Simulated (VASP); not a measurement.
# WS2 in VASP: single point with PBEsol+D3(BJ)

Aim: the single point of WS2 with PBEsol+D3(BJ).

Everything below comes from runs of VASP 6.6.1. Logs are shortened: lines on timing, memory, paths and dates and some standing lists are left out, and cuts for length are marked.

### Step 1. The cell of the first run

The cell holds a slab with vacuum, 3 atoms: a = 3.150 Å, b = 3.150 Å, c = 24.540 Å, α = 90.00°, β = 90.00°, γ = 120.00°.

### Step 2. Single point, PBEsol+D3(BJ)

File INCAR:

```
SYSTEM = WS2
ALGO = Normal
DIPOL = 0.5 0.5 0.375
EDIFF = 1E-6
ENCUT = 400
GGA = PS
GGA_COMPAT = .FALSE.
IDIPOL = 3
ISIF = 2
ISMEAR = 0
IVDW = 12
LASPH = .TRUE.
LCHARG = .TRUE.
LDIPOL = .TRUE.
LELF = .TRUE.
LREAL = .FALSE.
LVACPOTAV = .TRUE.
LVHAR = .TRUE.
LWAVE = .FALSE.
NBANDS = 20
NELM = 120
NELMDL = -8
PREC = Accurate
SIGMA = 0.04
```

File KPOINTS:

```
k-points
0
G
  12 12 1
  0 0 0
```

File POSCAR:

```
WS2
1.0
    3.1497301957      0.0000000000      0.0000000000
   -1.5748650979      2.7277463646      0.0000000000
    0.0000000000      0.0000000000     24.5400000000
S W
2 1
Direct
    0.6666666667      0.3333333333      0.3118309280
    0.6666666667      0.3333333333      0.4390319530
    0.3333333333      0.6666666667      0.3755225571
```

Potentials or basis: VASP PAW PBE potentials, release 64 (S, W_sv).

Launch:

```sh
cat potpaw_PBE.64/S/POTCAR potpaw_PBE.64/W_sv/POTCAR > POTCAR
mpirun -np 1 vasp_std > vasp.out
```

OUTCAR:

```text
SYSTEM = WS2
   EDIFF = 1E-6
   ENCUT = 400
   GGA = PS
   ISIF = 2
   ISMEAR = 0
   IVDW = 12
   LASPH = .TRUE.
   LREAL = .FALSE.
   NELM = 120
   NELMDL = -8
   PREC = Accurate
 IVDW          = 12

 ion  position               nearest neighbor table
   1  0.667  0.333  0.312-   3 2.40   3 2.40   3 2.40
   2  0.667  0.333  0.439-   3 2.39   3 2.39   3 2.39
   3  0.333  0.667  0.376-   2 2.39   2 2.39   2 2.39   1 2.40   1 2.40   1 2.40

  LATTYP: Found a hexagonal cell.
 ALAT       =     3.1497301957
 C/A-ratio  =     7.7911435187

  Lattice vectors:

 A1 = (   3.1497301957,   0.0000000000,   0.0000000000)
 A2 = (  -1.5748650979,   2.7277463646,   0.0000000000)
 A3 = (   0.0000000000,   0.0000000000,  24.5400000000)

Analysis of symmetry for initial positions (statically):
=====================================================================
 Subroutine PRICEL returns:
 Original cell was already a primitive cell.

 Routine SETGRP: Setting up the symmetry group for a
 hexagonal supercell.

 Subroutine GETGRP returns: Found  6 space group operations
 (whereof  6 operations were pure point group operations)
 out of a pool of 24 trial point group operations.

The static configuration has the point symmetry C_3v.

Analysis of symmetry for dynamics (positions and initial velocities):
=====================================================================
 Subroutine PRICEL returns:
 Original cell was already a primitive cell.

 Routine SETGRP: Setting up the symmetry group for a
 hexagonal supercell.

 Subroutine GETGRP returns: Found  6 space group operations
 (whereof  6 operations were pure point group operations)
 out of a pool of 24 trial point group operations.

The dynamic configuration has the point symmetry C_3v.

 Subroutine INISYM returns: Found  6 space group operations
 (whereof  6 operations are pure point group operations),
 and found     1 'primitive' translations

----------------------------------------------------------------------------------------

                                     Primitive cell

  volume of cell :     210.8395

  direct lattice vectors                    reciprocal lattice vectors
     3.149730196  0.000000000  0.000000000     0.317487511  0.183301500  0.000000000
    -1.574865098  2.727746365  0.000000000     0.000000000  0.366603000  0.000000000
     0.000000000  0.000000000 24.540000000     0.000000000  0.000000000  0.040749796

  length of vectors
     3.149730196  3.149730196 24.540000000     0.366603000  0.366603000  0.040749796

  position of ions in fractional coordinates (direct lattice)
     0.666666667  0.333333333  0.311830928
     0.666666667  0.333333333  0.439031953
     0.333333333  0.666666667  0.375522557

  ion indices of the primitive-cell ions
   primitive index   ion index
                 1           1
                 2           2
                 3           3

----------------------------------------------------------------------------------------

 KPOINTS: k-points

Automatic generation of k-mesh.
 Grid dimensions read from file:
 generate k-points for:   12   12    1

 Generating k-lattice:

  Cartesian coordinates                     Fractional coordinates (reciprocal lattice)
     0.026457293  0.015275125  0.000000000     0.083333333  0.000000000  0.000000000
     0.000000000  0.030550250  0.000000000     0.000000000  0.083333333  0.000000000
     0.000000000  0.000000000  0.040749796     0.000000000  0.000000000  1.000000000

  Length of vectors
     0.030550250  0.030550250  0.040749796

  Shift w.r.t. Gamma in fractional coordinates (k-lattice)
     0.000000000  0.000000000  0.000000000

 Subroutine IBZKPT returns following result:
 ===========================================

 Found     19 irreducible k-points:

 Following reciprocal coordinates:
            Coordinates               Weight
  0.000000  0.000000  0.000000      1.000000
  0.083333  0.000000  0.000000      6.000000
  0.166667  0.000000  0.000000      6.000000
  0.250000  0.000000  0.000000      6.000000
  0.333333  0.000000  0.000000      6.000000
  0.416667  0.000000  0.000000      6.000000
[... 11 lines left out ...]
  0.333333  0.250000  0.000000     12.000000
  0.333333  0.333333  0.000000      2.000000
   k-points           NKPTS =     19   k-points in BZ     NKDIM =     19   number of bands    NBANDS=     20
   number of dos      NEDOS =    301   number of ions     NIONS =      3
   total plane-waves  NPLWV =  92160
   dimension x,y,z NGX =    24 NGY =   24 NGZ =  160
   dimension x,y,z NGXF=    48 NGYF=   48 NGZF=  320
   ions per type =               2   1
   NGX,Y,Z   is equivalent  to a cutoff of  12.67, 12.67, 10.84 a.u.
   NGXF,Y,Z  is equivalent  to a cutoff of  25.33, 25.33, 21.68 a.u.
 SYSTEM =  WS2
   PREC   = accura    normal or accurate (medium, high low for compatibility)
   ISTART =      0    job   : 0-new  1-cont  2-samecut
   ICHARG =      2    charge: 1-file 2-atom 10-const
   ISPIN  =      1    spin polarized calculation?
   LNONCOLLINEAR =      F non collinear calculations
   LSORBIT =      F    spin-orbit coupling
   LASPH  =      T    aspherical Exc in radial PAW
   ENCUT  =  400.0 eV  29.40 Ry    5.42 a.u.   5.14  5.14 40.02*2*pi/ulx,y,z
   NELM   =    120;   NELMIN=  2; NELMDL= -8     # of ELM steps
   EDIFF  = 0.1E-05   stopping-criterion for ELM
   LREAL  =      F    real-space projection
   EDIFFG = 0.1E-04   stopping-criterion for IOM
   NSW    =      0    number of steps for IOM
   IBRION =     -1    ionic relax: 0-MD 1-quasi-New 2-CG
   NFREE  =      0    steps in history (QN), initial steepest desc. (CG)
   ISIF   =      2    stress and relaxation
   ISYM   =      2    0-nonsym 1-usesym 2-fastsym
   POTIM  = 0.5000    time-step for ionic-motion
   TEBEG  =    0.0;   TEEND  =   0.0 temperature during run
   PSTRESS=    0.0 pullay stress
   NELECT =      26.0000    total number of electrons
   NUPDOWN=      -1.0000    fix difference up-down
   EMIN   =  10.00;   EMAX   =-10.00  energy-range for DOS
   EFERMI =   0.00;   METHOD = LEGACY
   ISMEAR =     0;   SIGMA  =   0.04  broadening in eV -4-tet -1-fermi 0-gaus
   EFERMI_NEDOS =   21; number of points for ismear=-14 and -15
   IALGO  =     38    algorithm
   IMIX   =      4    mixing-type and parameters
     AMIX     =   0.40;   BMIX     =  1.00
     AMIX_MAG =   1.60;   BMIX_MAG =  1.00
  volume/ion in A,a.u.               =      70.28       474.27
  Fermi-wavevector in a.u.,A,eV,Ry     =   0.814858  1.539859  9.034183  0.663994
  Thomas-Fermi vector in A             =   1.924841
   LORBIT       =      0    0 simple, 1 ext, 2 COOP (PROOUT), +10 PAW based schemes
   GGA     = PS    functional components
   LHFCALC =     F    Hartree Fock is set to
   AEXX    =    0.0000 exact exchange contribution
   IVDW    =    12    specifies the selected vdW correction
   LEPSILON=     F    determine dielectric tensor
   LRPA    =     F    only Hartree local field effects (RPA)
 non-spin polarized calculation
 Gauss-broadening in eV      SIGMA  =   0.04
  energy-cutoff  :      400.00
  volume of cell :      210.84
 maximum number of plane-waves:      3855
 NGX is ok and might be reduce to    24
   NGX = 11   NGY = 11   NGZ = 81

 dipolmoment           0.000000      0.000000     -0.000066 electrons x Angstroem

 number of electron      25.9999997 magnetization

 dipolmoment           0.000000      0.000000      0.000131 electrons x Angstroem

 Free energy of the ion-electron system (eV)
  ---------------------------------------------------
  ext. energy  EPLUGINS =         0.00000000
  ---------------------------------------------------
  free energy    TOTEN  =       -25.24687604 eV

  energy without entropy =      -25.24687604  energy(sigma->0) =      -25.24687604

 E-fermi :  -2.3895     XC(G=0):  -3.1953

 val. band max:       -2.5756750993   @ k =   0.3333   0.3333   0.0000
 cond. band min:      -0.6657135237   @ k =   0.3333   0.3333   0.0000
 fundamental gap:      1.9099615756
 Fermi energy:        -2.3895168633

 k-point     1 :       0.0000    0.0000    0.0000
  band No.  band energies     occupation
      1     -76.4760      2.00000
      2     -40.7527      2.00000
      3     -40.5640      2.00000
      4     -40.5640      2.00000
      5     -17.4690      2.00000
      6     -15.7544      2.00000
[... 12 lines left out ...]
     19       2.8624      0.00000
     20       3.0681      0.00000

 k-point     2 :       0.0833    0.0000    0.0000
  band No.  band energies     occupation
      1     -76.4746      2.00000
      2     -40.7480      2.00000
      3     -40.5899      2.00000
      4     -40.5700      2.00000
      5     -17.3482      2.00000
      6     -15.7107      2.00000
[... 12 lines left out ...]
     19       3.0031      0.00000
     20       3.3660      0.00000

 k-point     3 :       0.1667    0.0000    0.0000
  band No.  band energies     occupation
      1     -76.4710      2.00000
      2     -40.7352      2.00000
      3     -40.6601      2.00000
      4     -40.5863      2.00000
      5     -17.0037      2.00000
      6     -15.5865      2.00000
[... 12 lines left out ...]
     19       3.4120      0.00000
     20       3.8701      0.00000

 k-point     4 :       0.2500    0.0000    0.0000
  band No.  band energies     occupation
      1     -76.4661      2.00000
      2     -40.7547      2.00000
      3     -40.7176      2.00000
      4     -40.6085      2.00000
      5     -16.4909      2.00000
      6     -15.4035      2.00000
[... 314 lines left out ...]
 k-point    18 :       0.3333    0.2500    0.0000
  band No.  band energies     occupation
      1     -76.4545      2.00000
      2     -40.8749      2.00000
      3     -40.7620      2.00000
      4     -40.6758      2.00000
      5     -14.9673      2.00000
      6     -14.8399      2.00000
[... 12 lines left out ...]
     19       5.2630      0.00000
     20       6.6186      0.00000

 k-point    19 :       0.3333    0.3333    0.0000
  band No.  band energies     occupation
      1     -76.4538      2.00000
      2     -40.8452      2.00000
      3     -40.8074      2.00000
      4     -40.6735      2.00000
      5     -14.8670      2.00000
      6     -14.7942      2.00000
[... 12 lines left out ...]
     19       4.6100      0.00000
     20       6.8062      0.00000

------------------------ aborting loop because EDIFF is reached ----------------------------------------

 Edisp (eV)   -0.74537

 E8    (eV) :    -0.5023

  FORCE on cell =-STRESS in cart. coord.  units (eV):
  Direction    XX          YY          ZZ          XY          YZ          ZX
  --------------------------------------------------------------------------------------
  -------------------------------------------------------------------------------------
  Total      -0.73612    -0.73612     0.17893     0.00000     0.00000     0.00000
  in kB      -5.59377    -5.59377     1.35971     0.00000     0.00000     0.00000
  external pressure =       -3.28 kB  Pullay stress =        0.00 kB

 VOLUME and BASIS-vectors are now :
 -----------------------------------------------------------------------------
  energy-cutoff  :      400.00
  volume of cell :      210.84
      direct lattice vectors                 reciprocal lattice vectors
     3.149730196  0.000000000  0.000000000     0.317487511  0.183301500  0.000000000
    -1.574865098  2.727746365  0.000000000     0.000000000  0.366603000  0.000000000
     0.000000000  0.000000000 24.540000000     0.000000000  0.000000000  0.040749796

 POSITION                                       TOTAL-FORCE (eV/Angst)
 -----------------------------------------------------------------------------------
      1.57487      0.90925      7.65233        -0.000000      0.000000     -0.028314
      1.57487      0.90925     10.77384         0.000000      0.000000      0.104185
     -0.00000      1.81850      9.21532         0.000000      0.000000     -0.075871
 -----------------------------------------------------------------------------------
    total drift:                               -0.000000      0.000000     -0.000219

  FREE ENERGIE OF THE ION-ELECTRON SYSTEM (eV)
  ---------------------------------------------------
  free  energy   TOTEN  =       -25.9922462131 eV

  energy  without entropy=      -25.9922462131  energy(sigma->0) =      -25.99224621

 vacuum level on the upper side and lower side of the slab         3.146         3.143
```

Run time: 85 s. Hardware: 1 thread of Intel Xeon Platinum 8488C (Sapphire Rapids), shared host; peak memory 0.31 GiB.

Results:

| Property | Result |
| --- | --- |
| Free energy | -25.9922 eV |
| Largest force | 0.104 eV/Å |
| Band gap on the k mesh | 1.91 eV |
| Dispersion energy per atom | -0.248 eV |

Forces on the atoms (eV/Å):
```
S    0.000  0.000 -0.028
S    0.000  0.000  0.104
W    0.000  0.000 -0.076
```

Caveat: the PAW data sets were made with another functional, which shifts forces and pressure a little; spin-orbit coupling is left out, which moves the levels of the heavy elements.
